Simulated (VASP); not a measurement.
# PrHRh3 (R-3m) in VASP: notebook

The runs below take PrHRh3 through relaxation of cell and atoms, single point, with PBE.

Program: VASP 6.6.1. These are calculated values, not measurements. Logs are shortened: lines on timing, memory, paths and dates and some standing lists are left out, and cuts for length are marked.

## Step 1: The cell of the first run

The structure is trigonal, space group R-3m (No. 166). The conventional cell has a = 4.902 Å, b = 4.902 Å, c = 11.449 Å, α = 90.00°, β = 90.00°, γ = 120.00°. Pr (site symmetry -3m) has 6 Rh at 2.38 Å within 3.1 Å. Within 3.2 Å of H (site symmetry -3m) lie 6 Rh at 2.45 Å. Rh (site symmetry 2/m) has 2 Pr at 2.38 Å and 4 Rh at 2.45 Å and 2 H at 2.45 Å within 3.1 Å.

The cell was generated, and may not be a known phase.

## Step 2: Relaxation of cell and atoms, PBE

The input, INCAR:

```
SYSTEM = PrHRh3
PREC     = Accurate       ! precision mode
ENCUT    = 500            ! plane-wave cutoff, eV
EDIFF    = 1E-7           ! SCF threshold, eV
ISMEAR   = 0              ! smearing method
SIGMA    = 0.2            ! smearing width, eV
LREAL    = .False.        ! projectors in reciprocal space
LASPH    = .True.         ! aspherical terms in the spheres
NELM     = 200            ! most SCF steps
ALGO     = Normal         ! electronic algorithm
ISIF     = 3              ! what is computed and relaxed
LWAVE    = .False.        ! write WAVECAR
LCHARG   = .False.        ! write CHGCAR
GGA      = PE             ! functional
IBRION   = 2              ! ionic algorithm
NSW      = 36             ! ionic steps
EDIFFG   = -0.08          ! ionic threshold
GGA_COMPAT= .False.      
NELMIN   = 4            
LMAXMIX  = 6              ! l up to which the mixer works
```

The input, KPOINTS:

```
regular mesh
0
Gamma
  4 4 4
  0 0 0
```

The input, POSCAR:

```
PrHRh3
1.0
    2.4510287400      1.4151021000      3.8162674000
   -2.4510287400      1.4151021000      3.8162674000
    0.0000000000     -2.8302042000      3.8162674000
Pr H Rh
1 1 3
Direct
    0.0000000000      0.0000000000      0.0000000000
    0.5000000000      0.5000000000      0.5000000000
    0.0000000000      0.0000000000      0.5000000000
    0.5000000000      0.0000000000      0.0000000000
    0.0000000000      0.5000000000      0.0000000000
```

Potentials or basis: VASP PAW PBE potentials, release 64 (Pr_3, H, Rh_pv), 4f in core.

Run with:

```
$ cat potpaw_PBE.64/Pr_3/POTCAR potpaw_PBE.64/H/POTCAR potpaw_PBE.64/Rh_pv/POTCAR > POTCAR
$ mpirun -np 1 vasp_std > vasp.out
```

OUTCAR:

```text
SYSTEM = PrHRh3
   PREC = Accurate
   ENCUT = 500
   EDIFF = 1E-7
   ISMEAR = 0
   LREAL = .False.
   LASPH = .True.
   NELM = 200
   ISIF = 3
   GGA = PE
   IBRION = 2
   NSW = 36
   EDIFFG = -0.08
   NELMIN = 4

 ion  position               nearest neighbor table
   1  0.000  0.000  0.000-   3 2.38   3 2.38   5 2.38   4 2.38   5 2.38   4 2.38
   2  0.500  0.500  0.500-
   3  0.000  0.000  0.500-   1 2.38   1 2.38   4 2.45   5 2.45   5 2.45   4 2.45
   4  0.500  0.000  0.000-   1 2.38   1 2.38   3 2.45   3 2.45   5 2.45   5 2.45
   5  0.000  0.500  0.000-   1 2.38   1 2.38   3 2.45   3 2.45   4 2.45   4 2.45

  LATTYP: Found a trigonal (rhomboedric) cell.
 ALAT       =     4.7512053951
 COS(alpha) =     0.4677456835

  Lattice vectors:

 A1 = (   2.4510287400,   1.4151021000,   3.8162674000)
 A2 = (  -2.4510287400,   1.4151021000,   3.8162674000)
 A3 = (   0.0000000000,  -2.8302042000,   3.8162674000)

Analysis of symmetry for initial positions (statically):
=====================================================================
 Subroutine PRICEL returns:
 Original cell was already a primitive cell.

 Routine SETGRP: Setting up the symmetry group for a
 trigonal (rhombohedral) supercell.

 Subroutine GETGRP returns: Found 12 space group operations
 (whereof 12 operations were pure point group operations)
 out of a pool of 12 trial point group operations.

The static configuration has the point symmetry D_3d.

Analysis of symmetry for dynamics (positions and initial velocities):
=====================================================================
 Subroutine PRICEL returns:
 Original cell was already a primitive cell.

 Routine SETGRP: Setting up the symmetry group for a
 trigonal (rhombohedral) supercell.

 Subroutine GETGRP returns: Found 12 space group operations
 (whereof 12 operations were pure point group operations)
 out of a pool of 12 trial point group operations.

The dynamic configuration has the point symmetry D_3d.

 Subroutine INISYM returns: Found 12 space group operations
 (whereof 12 operations are pure point group operations),
 and found     1 'primitive' translations

----------------------------------------------------------------------------------------

                                     Primitive cell

  volume of cell :      79.4193

  direct lattice vectors                    reciprocal lattice vectors
     2.451028740  1.415102100  3.816267400     0.203995976  0.117777132  0.087345382
    -2.451028740  1.415102100  3.816267400    -0.203995976  0.117777132  0.087345382
     0.000000000 -2.830204200  3.816267400     0.000000000 -0.235554264  0.087345382

  length of vectors
     4.751205395  4.751205395  4.751205393     0.251227042  0.251227042  0.251227043

  position of ions in fractional coordinates (direct lattice)
     0.000000000  0.000000000  0.000000000
     0.500000000  0.500000000  0.500000000
     0.000000000  0.000000000  0.500000000
     0.500000000  1.000000000  0.000000000
     1.000000000  0.500000000  0.000000000

  ion indices of the primitive-cell ions
   primitive index   ion index
                 1           1
                 2           2
                 3           3
                 4           4
                 5           5

----------------------------------------------------------------------------------------

 KPOINTS: regular mesh

Automatic generation of k-mesh.
 Grid dimensions read from file:
 generate k-points for:    4    4    4

 Generating k-lattice:

  Cartesian coordinates                     Fractional coordinates (reciprocal lattice)
     0.050998994  0.029444283  0.021836345     0.250000000 -0.000000000  0.000000000
    -0.050998994  0.029444283  0.021836345    -0.000000000  0.250000000  0.000000000
     0.000000000 -0.058888566  0.021836345     0.000000000  0.000000000  0.250000000

  Length of vectors
     0.062806761  0.062806761  0.062806761

  Shift w.r.t. Gamma in fractional coordinates (k-lattice)
     0.000000000  0.000000000  0.000000000

 Subroutine IBZKPT returns following result:
 ===========================================

 Found     13 irreducible k-points:

 Following reciprocal coordinates:
            Coordinates               Weight
  0.000000  0.000000  0.000000      1.000000
  0.250000 -0.000000  0.000000      6.000000
  0.500000 -0.000000  0.000000      3.000000
  0.250000  0.250000  0.000000      6.000000
  0.500000  0.250000  0.000000     12.000000
 -0.250000  0.250000  0.000000      6.000000
  0.500000  0.500000  0.000000      3.000000
  0.250000  0.250000  0.250000      2.000000
  0.500000  0.250000  0.250000      6.000000
 -0.250000  0.250000  0.250000      6.000000
  0.500000  0.500000  0.250000      6.000000
 -0.250000  0.500000  0.250000      6.000000
  0.500000  0.500000  0.500000      1.000000
   k-points           NKPTS =     13   k-points in BZ     NKDIM =     13   number of bands    NBANDS=     34
   number of dos      NEDOS =    301   number of ions     NIONS =      5
   total plane-waves  NPLWV =  46656
   dimension x,y,z NGX =    36 NGY =   36 NGZ =   36
   dimension x,y,z NGXF=    72 NGYF=   72 NGZF=   72
   ions per type =               1   1   3
   NGX,Y,Z   is equivalent  to a cutoff of  12.60, 12.60, 12.60 a.u.
   NGXF,Y,Z  is equivalent  to a cutoff of  25.19, 25.19, 25.19 a.u.
 SYSTEM =  PrHRh3
   PREC   = accura    normal or accurate (medium, high low for compatibility)
   ISTART =      0    job   : 0-new  1-cont  2-samecut
   ICHARG =      2    charge: 1-file 2-atom 10-const
   ISPIN  =      1    spin polarized calculation?
   LNONCOLLINEAR =      F non collinear calculations
   LSORBIT =      F    spin-orbit coupling
   LASPH  =      T    aspherical Exc in radial PAW
   ENCUT  =  500.0 eV  36.75 Ry    6.06 a.u.   8.66  8.66  8.66*2*pi/ulx,y,z
   NELM   =    200;   NELMIN=  4; NELMDL= -5     # of ELM steps
   EDIFF  = 0.1E-06   stopping-criterion for ELM
   LREAL  =      F    real-space projection
   EDIFFG = -.8E-01   stopping-criterion for IOM
   NSW    =     36    number of steps for IOM
   IBRION =      2    ionic relax: 0-MD 1-quasi-New 2-CG
   NFREE  =      1    steps in history (QN), initial steepest desc. (CG)
   ISIF   =      3    stress and relaxation
   ISYM   =      2    0-nonsym 1-usesym 2-fastsym
   POTIM  = 0.5000    time-step for ionic-motion
   TEBEG  =    0.0;   TEEND  =   0.0 temperature during run
   PSTRESS=    0.0 pullay stress
   NELECT =      57.0000    total number of electrons
   NUPDOWN=      -1.0000    fix difference up-down
   EMIN   =  10.00;   EMAX   =-10.00  energy-range for DOS
   EFERMI =   0.00;   METHOD = LEGACY
   ISMEAR =     0;   SIGMA  =   0.20  broadening in eV -4-tet -1-fermi 0-gaus
   EFERMI_NEDOS =   21; number of points for ismear=-14 and -15
   IALGO  =     38    algorithm
   IMIX   =      4    mixing-type and parameters
     AMIX     =   0.40;   BMIX     =  1.00
     AMIX_MAG =   1.60;   BMIX_MAG =  1.00
  volume/ion in A,a.u.               =      15.88       107.19
  Fermi-wavevector in a.u.,A,eV,Ry     =   1.465743  2.769852 29.230775  2.148401
  Thomas-Fermi vector in A             =   2.581563
   LORBIT       =      0    0 simple, 1 ext, 2 COOP (PROOUT), +10 PAW based schemes
   GGA     = PE    functional components
   LHFCALC =     F    Hartree Fock is set to
   AEXX    =    0.0000 exact exchange contribution
   IVDW    =     0    specifies the selected vdW correction
   LEPSILON=     F    determine dielectric tensor
   LRPA    =     F    only Hartree local field effects (RPA)
 conjugate gradient relaxation of ions
 non-spin polarized calculation
 Gauss-broadening in eV      SIGMA  =   0.20
  energy-cutoff  :      500.00
  volume of cell :       79.42
 maximum number of plane-waves:      2031
 NGX is ok and might be reduce to    36

--------------------------------------- Ionic step        1  -------------------------------------------

 number of electron      57.0000005 magnetization

 Free energy of the ion-electron system (eV)
  ---------------------------------------------------
  ext. energy  EPLUGINS =         0.00000000
  ---------------------------------------------------
  free energy    TOTEN  =       -21.70887481 eV

  energy without entropy =      -21.63443191  energy(sigma->0) =      -21.67165336

 E-fermi :   7.2019     XC(G=0): -11.5582

 val. band max:        7.1995550619   @ k =   0.5000   0.5000   0.2500
 cond. band min:       7.2961657399   @ k =   0.5000   0.5000   0.5000
 fundamental gap:      0.0966106780
 Fermi energy:         7.2018986912

 k-point     1 :       0.0000    0.0000    0.0000
  band No.  band energies     occupation
      1     -40.2814      2.00000
      2     -39.4646      2.00000
      3     -39.4646      2.00000
      4     -39.0393      2.00000
      5     -38.9962      2.00000
      6     -38.9962      2.00000
[... 492 lines left out ...]
 POSITION                                       TOTAL-FORCE (eV/Angst)
 -----------------------------------------------------------------------------------
      0.00000      0.00000      0.00000         0.000000     -0.000000      0.000000
      0.00000      0.00000      5.72440         0.000000     -0.000000      0.000000
      0.00000     -1.41510      1.90813        -0.000000      0.000000      0.000000
      1.22551      0.70755      1.90813         0.000000     -0.000000      0.000000
     -1.22551      0.70755      1.90813        -0.000000     -0.000000     -0.000000
 -----------------------------------------------------------------------------------
    total drift:                               -0.000000      0.000000     -0.000000

  FREE ENERGIE OF THE ION-ELECTRON SYSTEM (eV)
  ---------------------------------------------------
  free  energy   TOTEN  =       -21.7088748136 eV

  energy  without entropy=      -21.6344319092  energy(sigma->0) =      -21.67165336

--------------------------------------- Ionic step        2  -------------------------------------------

 number of electron      57.0000007 magnetization

 E-fermi :   1.6954     XC(G=0):  -8.3031

 val. band max:        1.6904071732   @ k =   0.0000   0.0000   0.0000
 cond. band min:       1.7916033834   @ k =   0.5000   0.2500   0.2500
 fundamental gap:      0.1011962103
 Fermi energy:         1.6954002997

 k-point     1 :       0.0000    0.0000    0.0000
  band No.  band energies     occupation
      1     -43.8376      2.00000
      2     -43.6960      2.00000
      3     -43.6960      2.00000
      4     -43.5843      2.00000
      5     -43.5843      2.00000
      6     -43.5455      2.00000
[... 609 lines left out ...]
 POSITION                                       TOTAL-FORCE (eV/Angst)
 -----------------------------------------------------------------------------------
     -0.00000     -0.00000      0.00000        -0.000000     -0.000000     -0.000000
     -0.00000      0.00000      7.57828        -0.000000     -0.000000     -0.000000
     -0.00000     -1.44689      2.52609         0.000000      0.000000     -0.000000
      1.25304      0.72344      2.52609        -0.000000      0.000000     -0.000000
     -1.25304      0.72344      2.52609         0.000000     -0.000000      0.000000
 -----------------------------------------------------------------------------------
    total drift:                               -0.000000      0.000000     -0.000000

  FREE ENERGIE OF THE ION-ELECTRON SYSTEM (eV)
  ---------------------------------------------------
  free  energy   TOTEN  =       -27.1421138230 eV

  energy  without entropy=      -27.0319617561  energy(sigma->0) =      -27.08703779

--------------------------------------- Ionic step        6  -------------------------------------------

 number of electron      57.0000007 magnetization

 Free energy of the ion-electron system (eV)
  ---------------------------------------------------
  ext. energy  EPLUGINS =         0.00000000
  ---------------------------------------------------
  free energy    TOTEN  =       -27.14341175 eV

  energy without entropy =      -27.03445614  energy(sigma->0) =      -27.08893394

 E-fermi :   4.6283     XC(G=0):  -9.9425

 val. band max:        4.5027825909   @ k =   0.5000   0.5000   0.5000
 cond. band min:       4.6590249113   @ k =   0.5000   0.2500   0.2500
 fundamental gap:      0.1562423204
 Fermi energy:         4.6282945800

 k-point     1 :       0.0000    0.0000    0.0000
  band No.  band energies     occupation
      1     -42.3442      2.00000
      2     -41.7613      2.00000
      3     -41.7613      2.00000
      4     -41.3325      2.00000
      5     -41.2370      2.00000
      6     -41.2370      2.00000
[... 492 lines left out ...]
 POSITION                                       TOTAL-FORCE (eV/Angst)
 -----------------------------------------------------------------------------------
     -0.00000      2.88631     10.14190        -0.000000      0.000000     -0.000000
     -0.00000      0.00000      7.60642         0.000000     -0.000000     -0.000000
     -0.00000     -1.44315      2.53547        -0.000000     -0.000000      0.000000
      1.24981      0.72158      2.53547         0.000000      0.000000      0.000000
      1.24981      2.16473      7.60642         0.000000     -0.000000     -0.000000
 -----------------------------------------------------------------------------------
    total drift:                               -0.000000      0.000000      0.000000

  FREE ENERGIE OF THE ION-ELECTRON SYSTEM (eV)
  ---------------------------------------------------
  free  energy   TOTEN  =       -27.1434117511 eV

  energy  without entropy=      -27.0344561363  energy(sigma->0) =      -27.08893394

 reached required accuracy - stopping structural energy minimisation
```

Run time: 3.1 min. Hardware: 1 thread of Intel Xeon Platinum 8488C (Sapphire Rapids), shared host; peak memory 0.23 GiB.

Results:

```
Free energy                           : -27.1434 eV
Relaxed volume                        : 21.95 Å³/atom
Relaxed cell                          : a = 5.835 Å, b = 5.835 Å, c = 5.835 Å, α = 50.73°, β = 50.73°, γ = 50.73°
Space group after relaxing (to 0.1 Å) : R-3m (No. 166)
Energy gained by relaxing             : 1086.9 meV/atom
Ionic steps                           : 6
Pressure after relaxing               : -0.1 GPa
Band gap on the k mesh                : zero (an odd number of electrons rules out a gap without spin polarisation)
```

Stress tensor (GPa, compression positive):
```
-0.06  0.00  0.00
 0.00 -0.06  0.00
 0.00  0.00 -0.17
```

Step by step:
| step | energy change (eV) | largest force (eV/Å) | pressure (GPa) | volume (Å³) |
| --- | --- | --- | --- | --- |
| 1 | 0.0000 | 0.0000 | 53.97 | 79.42 |
| 2 | -1.9981 | 0.0000 | -13.60 | 157.17 |
| 3 | -4.4124 | 0.0000 | -3.07 | 113.27 |
| 4 | -5.3151 | 0.0000 | -1.94 | 111.18 |
| 5 | -5.4332 | 0.0000 | -0.34 | 109.92 |
| 6 | -5.4345 | 0.0000 | -0.10 | 109.76 |

Final structure:
```
Pr H Rh
1.0
     2.49962    1.44315    5.07095
    -2.49962    1.44315    5.07095
     0.00000   -2.88631    5.07095
Pr H Rh
1 1 3
Direct
  0.00000 0.00000 0.00000
  0.50000 0.50000 0.50000
  0.00000 0.00000 0.50000
  0.50000 0.00000 0.00000
  0.00000 0.50000 0.00000
```

Levels at points of the mesh, in eV from the Fermi level:
```csv
k point,band 25,band 26,band 27,band 28,band 29,band 30,band 31,band 32
"(0.00, 0.00, 0.00)",-0.16,-0.15,0.10,0.10,1.62,2.10,2.24,2.50
"(0.50, 0.00, 0.00)",-1.76,-1.76,-1.41,-1.20,-0.24,0.05,1.81,1.85
"(0.50, 0.50, 0.00)",-1.89,-1.40,-1.14,-0.81,-0.24,0.04,0.27,1.32
"(0.50, 0.50, 0.50)",-0.16,-0.13,-0.13,0.10,0.10,0.35,0.93,0.93
```

Caveat: the k points lie up to 0.38 Å⁻¹ apart in the final cell, too coarse for converged energies and pressures of a metal; the volume moved by over 15 % at a fixed basis, so the end points are rough; spin-orbit coupling is left out, which moves the levels of the heavy elements; the 4f electrons are frozen in the core, so they carry no moment and show no levels.

(Continued in part 2 of 2.)

The gap in the log of VASP goes by the Fermi energy; the results here count the filled bands.